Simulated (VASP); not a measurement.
ZrO2, 12 atoms in the cell. It takes space group P2_1/c (No. 14, monoclinic). Conventional cell: a = 5.149 Å, b = 5.202 Å, c = 5.323 Å, α = 90.00°, β = 99.16°, γ = 90.00°. Within 2.7 Å of Zr (site symmetry 1) lie 7 O at 2.05 to 2.27 Å. O (site symmetry 1) has 4 Zr at 2.15 to 2.27 Å and 5 O at 2.55 to 2.72 Å within 2.8 Å. O (site symmetry 1) has 3 Zr at 2.05 to 2.16 Å and 9 O at 2.55 to 3.00 Å within 3.0 Å. 

- Program: VASP 6.6.1
- Task: single point
- Functional: PBE
- Potentials or basis: VASP PAW PBE potentials, release 64 (Zr_sv, O)
- Cutoff: 600 eV
- k mesh: 4 × 4 × 4
- Occupations: gaussian, width 0.01 eV
- Spin: no spin polarisation
- Dipole correction: no
- Further INCAR settings: ALGO = Normal; EDIFF = 1e-06; NBANDS = 60

Potentials or basis: VASP PAW PBE potentials, release 64 (Zr_sv, O).

The run is started by

```bash
$ cat potpaw_PBE.64/Zr_sv/POTCAR potpaw_PBE.64/O/POTCAR > POTCAR
$ mpirun -np 1 vasp_std > vasp.out
```

Hardware: 1 thread of Oxide Virtual Turin-like Processor (shared host).

Q: How long does it take, and how much memory?

A: Wall time 9.9 min on 1 thread of Oxide Virtual Turin-like Processor, on a shared host, peak memory 0.37 GiB. Counts: scf iterations 16, k points 30.
